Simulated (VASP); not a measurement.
# HPbNO4 (P1) in VASP: notebook

HPbNO4 is run at these levels: PBE; tasks: single point.

Program: VASP 6.6.1. These are calculated values, not measurements. Logs are shortened: lines on timing, memory, paths and dates and some standing lists are left out, and cuts for length are marked.

## Step 1: The cell of the first run

The typed cell holds 7 atoms: a = 3.860 Å, b = 4.341 Å, c = 5.986 Å, α = 81.90°, β = 83.54°, γ = 87.81°.

## Step 2: Single point, PBE

The input, INCAR:

```
  ALGO = Normal
  EDIFF = 1E-6
  ENCUT = 520
  GGA = PE
  ISIF = 2
  ISMEAR = 0
  LASPH = True
  LCHARG = False
  LREAL = False
  LWAVE = False
  NBANDS = 31
  NELM = 80
  PREC = Accurate
  SIGMA = 0.01
```

The input, KPOINTS:

```
k-points
0
Gamma
  10 8 6
```

The input, POSCAR:

```
HPbNO4
1.0
    3.8594414795     -0.0026112701     -0.0457217313
    0.1687329206      4.3372505928     -0.0169978260
    0.7436431022      0.8383147215      5.8798699081
H Pb N O
1 1 1 4
Direct
    0.6166553776      0.8954496747      0.1978600486
    0.6466565516      0.4464015734      0.9167095477
    0.7130065277      0.2385874405      0.5009217657
    0.1692002690      0.4692173588      0.7781678266
    0.6284177137      0.9707853565      0.4985108954
    0.5666827826      0.9256626050      0.0376722846
    0.7784287776      0.4229440109      0.3201576213
```

Potentials or basis: VASP PAW PBE potentials, release 64 (H, Pb_d, N, O).

Command:

```bash
cat potpaw_PBE.64/H/POTCAR potpaw_PBE.64/Pb_d/POTCAR potpaw_PBE.64/N/POTCAR potpaw_PBE.64/O/POTCAR > POTCAR
mpirun -np 1 vasp_std > vasp.out
```

OUTCAR:

```text
EDIFF = 1E-6
   ENCUT = 520
   GGA = PE
   ISIF = 2
   ISMEAR = 0
   LASPH = True
   LREAL = False
   NELM = 80
   PREC = Accurate

 ion  position               nearest neighbor table
   1  0.617  0.895  0.198-   6 0.99
   2  0.647  0.446  0.917-   4 2.09   4 2.10   6 2.30   6 2.30   7 2.51   3 2.75
   3  0.713  0.239  0.501-   5 1.22   7 1.26   2 2.75
   4  0.169  0.469  0.778-   2 2.09   2 2.10
   5  0.628  0.971  0.499-   3 1.22
   6  0.567  0.926  0.038-   1 0.99   2 2.30   2 2.30
   7  0.778  0.423  0.320-   3 1.26   2 2.51

  LATTYP: Found a triclinic cell.
 ALAT       =     8.9995950368
 B/A-ratio  =     1.1061621444
 C/A-ratio  =     0.8309529404
 COS(alpha) =     0.0116503883
 COS(beta)  =     0.5838682141
 COS(gamma) =     0.8051377990

  Lattice vectors:

 A1 = (  -7.8876158796,  -4.3320280526,   0.1084412886)
 A2 = (  -7.1439727774,  -3.4937133311,   5.9883111967)
 A3 = (  -4.6030845817,  -0.8357034514,  -5.8341481768)

Analysis of symmetry for initial positions (statically):
=====================================================================
 Subroutine PRICEL returns:
 Original cell was already a primitive cell.

 Routine SETGRP: Setting up the symmetry group for a
 triclinic supercell.

 Subroutine GETGRP returns: Found  1 space group operations
 (whereof  1 operations were pure point group operations)
 out of a pool of  2 trial point group operations.

The static configuration has the point symmetry C_1 .

Analysis of symmetry for dynamics (positions and initial velocities):
=====================================================================
 Subroutine PRICEL returns:
 Original cell was already a primitive cell.

 Routine SETGRP: Setting up the symmetry group for a
 triclinic supercell.

 Subroutine GETGRP returns: Found  1 space group operations
 (whereof  1 operations were pure point group operations)
 out of a pool of  2 trial point group operations.

The dynamic configuration has the point symmetry C_1 .

 Subroutine INISYM returns: Found  1 space group operations
 (whereof  1 operations are pure point group operations),
 and found     1 'primitive' translations

----------------------------------------------------------------------------------------

                                     Primitive cell

[... 96 lines left out ...]
   LSORBIT =      F    spin-orbit coupling
   LASPH  =      T    aspherical Exc in radial PAW
   ENCUT  =  520.0 eV  38.22 Ry    6.18 a.u.   7.18  8.07 11.13*2*pi/ulx,y,z
   NELM   =     80;   NELMIN=  2; NELMDL= -5     # of ELM steps
   EDIFF  = 0.1E-05   stopping-criterion for ELM
   LREAL  =      F    real-space projection
   EDIFFG = 0.1E-04   stopping-criterion for IOM
   NSW    =      0    number of steps for IOM
   IBRION =     -1    ionic relax: 0-MD 1-quasi-New 2-CG
   NFREE  =      0    steps in history (QN), initial steepest desc. (CG)
   ISIF   =      2    stress and relaxation
   ISYM   =      2    0-nonsym 1-usesym 2-fastsym
   POTIM  = 0.5000    time-step for ionic-motion
   TEBEG  =    0.0;   TEEND  =   0.0 temperature during run
   PSTRESS=    0.0 pullay stress
   NELECT =      44.0000    total number of electrons
   NUPDOWN=      -1.0000    fix difference up-down
   EMIN   =  10.00;   EMAX   =-10.00  energy-range for DOS
   EFERMI =   0.00;   METHOD = LEGACY
   ISMEAR =     0;   SIGMA  =   0.01  broadening in eV -4-tet -1-fermi 0-gaus
   EFERMI_NEDOS =   21; number of points for ismear=-14 and -15
   IALGO  =     38    algorithm
   IMIX   =      4    mixing-type and parameters
     AMIX     =   0.40;   BMIX     =  1.00
     AMIX_MAG =   1.60;   BMIX_MAG =  1.00
  volume/ion in A,a.u.               =      14.09        95.08
  Fermi-wavevector in a.u.,A,eV,Ry     =   1.250926  2.363908 21.290616  1.564816
  Thomas-Fermi vector in A             =   2.384898
   LORBIT       =      0    0 simple, 1 ext, 2 COOP (PROOUT), +10 PAW based schemes
   GGA     = PE    functional components
   LHFCALC =     F    Hartree Fock is set to
   AEXX    =    0.0000 exact exchange contribution
   IVDW    =     0    specifies the selected vdW correction
   LEPSILON=     F    determine dielectric tensor
   LRPA    =     F    only Hartree local field effects (RPA)
 non-spin polarized calculation
 Gauss-broadening in eV      SIGMA  =   0.01
  energy-cutoff  :      520.00
  volume of cell :       98.62
 maximum number of plane-waves:      2676
 NGX is ok and might be reduce to    30

 number of electron      43.9999989 magnetization

 Free energy of the ion-electron system (eV)
  ---------------------------------------------------
  ext. energy  EPLUGINS =         0.00000000
  ---------------------------------------------------
  free energy    TOTEN  =       -38.65008559 eV

  energy without entropy =      -38.65008559  energy(sigma->0) =      -38.65008559

 E-fermi :   0.9348     XC(G=0):  -8.7714

 val. band max:        0.7974057009   @ k =   0.5000  -0.2500   0.1667
 cond. band min:       1.0131536844   @ k =   0.0000   0.0000   0.5000
 fundamental gap:      0.2157479834
 Fermi energy:         0.9348284313

 k-point     1 :       0.0000    0.0000    0.0000
  band No.  band energies     occupation
      1     -24.0808      2.00000
      2     -19.7219      2.00000
      3     -17.7277      2.00000
      4     -17.2408      2.00000
      5     -15.0797      2.00000
      6     -14.9799      2.00000
[... 805 lines left out ...]
     30      11.5394      0.00000
     31      12.1711      0.00000

 [... further k-points ...]
[... 5 lines left out ...]
  --------------------------------------------------------------------------------------
  -------------------------------------------------------------------------------------
  Total        0.0760743      0.7466022      0.3243645      0.2580623     -0.2638955     -0.0410334
  in kB        1.2358514     12.1287940      5.2694057      4.1923058     -4.2870680     -0.6666003
  external PRESSURE =       6.2113504 kB  Pullay stress =       0.0000000 kB

 VOLUME and BASIS-vectors are now :
 -----------------------------------------------------------------------------
  energy-cutoff  :      520.00
  volume of cell :       98.62
      direct lattice vectors                 reciprocal lattice vectors
     3.859441480 -0.002611270 -0.045721731     0.258727515 -0.010187874 -0.031269448
     0.168732921  4.337250593 -0.016997826    -0.000232958  0.230441227 -0.032825392
     0.743643102  0.838314721  5.879869908     0.002011186  0.000586951  0.169733746

 POSITION                                       TOTAL-FORCE (eV/Angst)
 -----------------------------------------------------------------------------------
      2.67817      4.04805      1.11998         0.027139     -0.006562      0.100716
      3.25276      2.70296      5.35298        -0.000776      0.004753     -0.003169
      3.16457      1.45288      2.90870         0.131912      0.361117      0.307931
      1.31087      2.68702      4.55981        -0.002436     -0.002368     -0.022669
      2.95986      4.62681      2.88595        -0.188491     -0.598628      0.033300
      2.37128      4.04493      0.17986        -0.022161      0.002129     -0.076396
      3.31375      2.10077      1.83970         0.054813      0.239559     -0.339713
 -----------------------------------------------------------------------------------
    total drift:                                0.000488      0.001294     -0.002002

  FREE ENERGIE OF THE ION-ELECTRON SYSTEM (eV)
  ---------------------------------------------------
  free  energy   TOTEN  =       -38.6500855941 eV

  energy  without entropy=      -38.6500855941  energy(sigma->0) =      -38.65008559
```

OSZICAR:

```text
N       E                     dE             d eps       ncg     rms          rms(c)
DAV:   1     0.472935033177E+03    0.47294E+03   -0.22295E+04 15128   0.149E+03
DAV:   2     0.139836734542E+02   -0.45895E+03   -0.42967E+03 16774   0.415E+02
DAV:   3    -0.412550356708E+02   -0.55239E+02   -0.54107E+02 19910   0.155E+02
DAV:   4    -0.430619545749E+02   -0.18069E+01   -0.18003E+01 18115   0.310E+01
DAV:   5    -0.431312311244E+02   -0.69277E-01   -0.69245E-01 20507   0.601E+00    0.139E+01
DAV:   6    -0.389637113168E+02    0.41675E+01   -0.16811E+01 24133   0.382E+01    0.674E+00
DAV:   7    -0.387588833189E+02    0.20483E+00   -0.38586E+00 19498   0.120E+01    0.369E+00
DAV:   8    -0.386761303377E+02    0.82753E-01   -0.89627E-01 22548   0.558E+00    0.234E+00
DAV:   9    -0.386473412290E+02    0.28789E-01   -0.13966E-01 21306   0.274E+00    0.525E-01
DAV:  10    -0.386495613753E+02   -0.22201E-02   -0.18511E-02 20473   0.929E-01    0.179E-01
DAV:  11    -0.386497755861E+02   -0.21421E-03   -0.17302E-03 22673   0.271E-01    0.963E-02
DAV:  12    -0.386500519069E+02   -0.27632E-03   -0.61988E-04 17242   0.163E-01    0.292E-02
DAV:  13    -0.386500747010E+02   -0.22794E-04   -0.95102E-05 18778   0.690E-02    0.142E-02
DAV:  14    -0.386500837552E+02   -0.90542E-05   -0.22536E-05 18129   0.321E-02    0.633E-03
DAV:  15    -0.386500854554E+02   -0.17002E-05   -0.45163E-06 18240   0.138E-02    0.271E-03
DAV:  16    -0.386500855941E+02   -0.13876E-06   -0.48628E-07 12093   0.477E-03
   1 F= -.38650086E+02 E0= -.38650086E+02  d E =-.267233E-31
```

stdout:

```text
POSCAR found type information on POSCAR H PbN O
 POSCAR found :  4 types and       7 ions
 scaLAPACK will be used
 LDA part: xc-table for (Slater+PW92), standard interpolation
 POSCAR, INCAR and KPOINTS ok, starting setup
 FFT: planning ... GRIDC
 FFT: planning ... GRID_SOFT
 FFT: planning ... GRID
 WAVECAR not read
 entering main loop
```

Run time: 16 min. Hardware: 1 thread of Intel Xeon 8481C, shared host; peak memory 0.71 GiB.

What came out:

| Property | Result |
| --- | --- |
| Free energy | -38.6501 eV |
| Pressure | 0.6 GPa |
| Largest force | 0.628 eV/Å |
| Band gap on the k mesh | 0.22 eV (least direct gap 0.34 eV) |

Forces on the atoms (eV/Å):
```
H    0.027 -0.007  0.101
Pb  -0.001  0.005 -0.003
N    0.132  0.361  0.308
O   -0.002 -0.002 -0.023
O   -0.188 -0.599  0.033
O   -0.022  0.002 -0.076
O    0.055  0.240 -0.340
```

Stress tensor (GPa, compression positive):
```
 0.12  0.42 -0.07
 0.42  1.21 -0.43
-0.07 -0.43  0.53
```

Levels at points of the mesh, in eV from the valence-band top:
```tsv
k point	band 20	band 21	band 22	band 23	band 24	band 25
(0.00, 0.00, 0.00)	-1.15	-0.97	-0.66	1.17	2.89	5.21
(0.50, 0.00, 0.00)	-1.23	-0.82	-0.04	1.40	2.93	6.57
(0.00, 0.50, 0.00)	-1.18	-0.89	-0.46	1.53	2.93	5.67
(0.50, 0.50, 0.00)	-1.49	-0.71	-0.08	2.72	3.09	6.13
(0.00, 0.00, 0.50)	-1.18	-0.98	-0.25	0.22	2.98	5.66
(0.50, 0.00, 0.50)	-1.28	-0.85	-0.69	1.58	2.89	6.68
(0.00, 0.50, 0.50)	-1.16	-1.08	-0.82	1.31	2.96	6.16
(0.50, 0.50, 0.50)	-1.55	-0.72	-0.14	2.73	2.82	6.21
```

Caveat: the standard files for N, O and F lose accuracy on very short bonds; spin-orbit coupling is left out, which moves the levels of the heavy elements.

## Step 3: Single point, PBE

This run uses another cell than the first one, of 14.06 Å³/atom.

The input, INCAR:

```
SYSTEM = HPbNO4
PREC = Accurate
ENCUT = 520
EDIFF = 1E-6
ISMEAR = 0
SIGMA = 0.01
LREAL = .FALSE.
LASPH = .TRUE.
NELM = 100
ALGO = Normal
ISIF = 2
LWAVE = .FALSE.
LCHARG = .FALSE.
GGA = PE
NBANDS = 31
```

The input, KPOINTS:

```
Automatic mesh
0
G
  10 8 6
  0 0 0
```

The input, POSCAR:

```
HPbNO4
1.0
    3.8570681494      0.0017783249     -0.0365791937
    0.1735262665      4.3343640308     -0.0164671280
    0.7580297414      0.8387256721      5.8766205924
H Pb N O
1 1 1 4
Direct
    0.6151129107      0.8955890613      0.1984371123
    0.6459716153      0.4465069804      0.9168463375
    0.7147430649      0.2381040564      0.5005804354
    0.1695750965      0.4700692199      0.7776844298
    0.6291873440      0.9704467002      0.4984543376
    0.5642365524      0.9258274687      0.0384886123
    0.7802214161      0.4225045330      0.3195087251
```

Potentials or basis: VASP PAW PBE potentials, release 64 (H, Pb_d, N, O).

Command:

```bash
cat potpaw_PBE.64/H/POTCAR potpaw_PBE.64/Pb_d/POTCAR potpaw_PBE.64/N/POTCAR potpaw_PBE.64/O/POTCAR > POTCAR
mpirun -np 1 vasp_std > vasp.out
```

Run time: 8.9 min. Hardware: 1 thread of Intel Xeon 8481C, shared host; peak memory 0.71 GiB.

Results (log left out):

- Free energy: -38.6501 eV
- Pressure: 0.6 GPa
- Largest force: 0.621 eV/Å
- Band gap on the k mesh: 0.22 eV (least direct gap 0.33 eV)

Forces on the atoms (eV/Å):
```
H    0.027 -0.008  0.097
Pb  -0.001  0.005 -0.004
N    0.131  0.353  0.306
O   -0.001 -0.002 -0.022
O   -0.188 -0.591  0.036
O   -0.022  0.003 -0.074
O    0.054  0.240 -0.339
```

Stress tensor (GPa, compression positive):
```
 0.13  0.41 -0.09
 0.41  1.21 -0.43
-0.09 -0.43  0.54
```

Levels at points of the mesh, in eV from the valence-band top:
| k point | band 20 | band 21 | band 22 | band 23 | band 24 | band 25 |
| --- | --- | --- | --- | --- | --- | --- |
| (0.00, 0.00, 0.00) | -1.15 | -0.97 | -0.65 | 1.17 | 2.89 | 5.21 |
| (0.50, 0.00, 0.00) | -1.23 | -0.82 | -0.04 | 1.39 | 2.94 | 6.58 |
| (0.00, 0.50, 0.00) | -1.19 | -0.89 | -0.46 | 1.52 | 2.92 | 5.68 |
| (0.50, 0.50, 0.00) | -1.48 | -0.71 | -0.08 | 2.72 | 3.09 | 6.13 |
| (0.00, 0.00, 0.50) | -1.18 | -0.98 | -0.24 | 0.22 | 2.97 | 5.66 |
| (0.50, 0.00, 0.50) | -1.28 | -0.85 | -0.68 | 1.57 | 2.90 | 6.68 |
| (0.00, 0.50, 0.50) | -1.16 | -1.08 | -0.82 | 1.31 | 2.96 | 6.16 |
| (0.50, 0.50, 0.50) | -1.54 | -0.72 | -0.14 | 2.73 | 2.82 | 6.22 |

Caveat: the standard files for N, O and F lose accuracy on very short bonds; spin-orbit coupling is left out, which moves the levels of the heavy elements. A k mesh can miss the band edges.
